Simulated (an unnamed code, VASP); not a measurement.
## GdIrF: VASP beside the unnamed code

```xyz
6
Lattice="3.6489 0.0000 0.0000 0.0000 3.6489 0.0000 0.0000 0.0000 7.7521" Properties=species:S:1:pos:R:3 pbc="T T T"
Gd    0.0000    1.8244    1.6265
Gd    1.8244    0.0000    6.1255
Ir    0.0000    1.8244    4.3458
Ir    1.8244    0.0000    3.4063
F     0.0000    0.0000    0.0000
F     1.8244    1.8244    0.0000
```

Change from the starting cell: species swapped into the LaMnSi type (P4/nmm, No. 129).

Alike in both runs: functional PBE; k mesh 6 × 6 × 2; occupations gaussian, width 0.1 eV; collinear spin.

The unnamed code relaxed the structure, and its values are those at the end. VASP's run is a single point on that final structure, the one shown.

|  | VASP | unnamed code |
| --- | --- | --- |
| version | VASP 6.6.1 | unnamed code |
| potentials or method | VASP PAW PBE potentials, release 64 (Gd, Ir, F) | scalar-relativistic, plane waves, PAW |
| plane-wave cutoff (eV) | 520 | 420 |
| valence electrons in the cell | 68 | 84 |

The unnamed code gave:

- gap on the k mesh at the Fermi level (eV): none
- pressure (GPa): 0.1
- rms of the force components (eV/Å): 0.013
- net moment per atom (μB): 2.43
- size of the moment on the site where the two differ most (μB): 6.81

Problem. Which values does VASP return?

Solution. gap on the k mesh at the Fermi level (eV): none; pressure (GPa): 0.1; rms of the force components (eV/Å): 0.022; net moment per atom (μB): 2.43; size of the moment on the site where the two differ most (μB): 6.77.

Site moments also hang on the region over which each program counts them. A gap of «none» marks a metal or a gap that the smearing closes. With one functional, cell and mesh, what is left measures potentials, basis and numerics. VASP's potentials hold 68 valence electrons a cell and the unnamed code's 84, so a difference there can come from the potentials and not from the codes.

The k mesh is coarse, so the values compare programs but aren't converged. Neither program's run includes spin-orbit coupling.

Time and hardware:

- unnamed code: 246 s of wall time on 1 thread of an Arm Neoverse N1, started by `dft run input.yaml --threads 1 --pin off --max-ram 2560MiB --backend cpu --events-out ev --progress --plain --runs-dir out`.

Each time is that of a single run on a host shared with other jobs, which can slow it. The unnamed code's time covers its whole relaxation, of 5 steps. The unnamed code was a development build.
